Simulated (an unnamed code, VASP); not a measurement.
**Al2ClF: VASP beside the unnamed code**

```
Al Cl F
1.0
     0.00000    0.00000   -3.00275
     2.88960   -4.27728    0.00000
    -8.66879   -4.27728    0.00000
Al Cl F
4 2 2
Direct
  0.00000 0.57927 0.85976
  0.00000 0.07927 0.35976
  0.00000 0.92073 0.64024
  0.00000 0.42073 0.14024
  0.00000 0.50000 0.50000
  0.00000 0.00000 0.00000
  0.00000 0.25000 0.75000
  0.00000 0.75000 0.25000
```

Alike in both runs: task single point; functional PBE; k mesh 8 × 4 × 2; occupations gaussian, width 0.2 eV; no spin polarisation.

|  | VASP | unnamed code |
| --- | --- | --- |
| version | VASP 6.6.1 | unnamed code |
| potentials or method | VASP PAW PBE potentials, release 64 (Al, Cl, F), cutoff 520 eV | scalar-relativistic, plane waves, PAW |
| valence electrons in the cell | 40 | 40 |

|  | VASP | unnamed code | unnamed code less VASP |
| --- | --- | --- | --- |
| gap on the k mesh at the Fermi level (eV) | none | none | - |
| pressure (GPa) | -0.1 | 0.0 | +0.12 |
| traceless stress, the component that is largest in VASP (GPa) | 0.12 | 0.07 | -0.053 |
| rms of the force components (eV/Å) | 0.008 | 0.009 | +0.0009 |

Atom by atom the forces differ by 0.005 eV/Å (rms over components). A gap of «none» marks a metal or a gap that the smearing closes.

Time and hardware:

- unnamed code: 4.6 s of wall time on 1 thread of an Intel Xeon Platinum 8488C (Sapphire Rapids), started by `dft run input.yaml --threads 1 --pin off --max-ram 2560MiB --backend cpu --events-out ev --progress --plain --runs-dir out`.

Each time is that of a single run on a shared host, so it is rough. A run may also have computed things that aren't shown. The unnamed code was a development build. These times show the scale of the cost.
